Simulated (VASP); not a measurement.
A run of VASP 6.6.1:

The input INCAR:

```
SYSTEM = Ni3Hg
PREC = Accurate
ENCUT = 690
EDIFF = 1E-6
ISMEAR = -1
SIGMA = 0.1
LREAL = .FALSE.
LASPH = .TRUE.
NELM = 200
ALGO = Normal
ISIF = 2
LWAVE = .FALSE.
LCHARG = .TRUE.
ISPIN = 2
MAGMOM = 1.5 1.5 1.5 0
LORBIT = 11
LMAXMIX = 4
GGA = PS
LELF = .TRUE.
LVHAR = .TRUE.
NBANDS = 49
GGA_COMPAT = .FALSE.
```

KPOINTS

```
Automatic mesh
0
G
  6 6 6
  0 0 0
```

Contents of POSCAR:

```
Ni3Hg
1.0
    3.6422585938      0.0000000000      0.0000000000
    0.0000000000      3.6422585938      0.0000000000
    0.0000000000      0.0000000000      3.6422585938
Ni Hg
3 1
Direct
    0.0000000000      0.5000000000      0.5000000000
    0.5000000000      0.0000000000      0.5000000000
    0.5000000000      0.5000000000      0.0000000000
    0.0000000000      0.0000000000      0.0000000000
```

Potentials or basis: VASP PAW PBE potentials, release 64 (Ni_sv_GW, Hg_sv_GW).

Command:

```console
$ cat potpaw_PBE.64/Ni_sv_GW/POTCAR potpaw_PBE.64/Hg_sv_GW/POTCAR > POTCAR
$ mpirun -np 1 vasp_std > vasp.out
```

Hardware: 1 thread of Intel(R) Xeon(R) Platinum 8488C (Sapphire Rapids) (shared host).

Question: Estimate the wall time of this run.

Answer: Run time: 2.9 min on 1 thread of Intel(R) Xeon(R) Platinum 8488C (Sapphire Rapids), with other jobs on the host, peak memory 0.29 GiB. Counts: scf iterations 17, k points 20.
